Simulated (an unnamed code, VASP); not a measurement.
**One calculation of GaN, two programs**

```
CELL_PARAMETERS angstrom
3.18310 0.00000 0.00000
-1.59155 2.75664 0.00000
0.00000 0.00000 5.18358
ATOMIC_POSITIONS crystal
Ga 0.66667 0.33333 0.49911
Ga 0.33333 0.66667 0.99911
N 0.66667 0.33333 0.87589
N 0.33333 0.66667 0.37589
```

Alike in both runs: functional r2SCAN; k mesh 12 × 12 × 6; occupations gaussian, width 0.02 eV; no spin polarisation.

The unnamed code relaxed the structure, and its values are those at the end. VASP's run is a single point on that final structure, the one shown.

|  | VASP | unnamed code |
| --- | --- | --- |
| version | VASP 6.6.1 | unnamed code |
| potentials or method | VASP PAW PBE potentials, release 64 (Ga_d, N) | scalar-relativistic, plane waves, PAW |
| plane-wave cutoff (eV) | 520 | 500 |
| valence electrons in the cell | 36 | 36 |

```csv
,VASP,unnamed code,unnamed code less VASP
gap on the k mesh at the Fermi level (eV),2.34,2.35,+0.007
least direct gap on the mesh (eV),2.34,2.35,+0.007
pressure (GPa),1.1,0.0,-1.08
rms of the force components (eV/Å),0.003,0.000,-0.0030
```

VASP's potentials were made for PBE, not for r2SCAN.

Run times:

- unnamed code: 52 s of wall time on 1 thread of an Intel Xeon Platinum 8375C (Ice Lake), started by `dft run input.yaml --threads 1 --pin off --max-ram 2560MiB --backend cpu --events-out ev --progress --plain --runs-dir out`.

Each run was timed once on a shared host, so it is rough. The unnamed code's time covers its whole relaxation, of 4 steps. The unnamed code was a development build. These times show the scale of the cost.
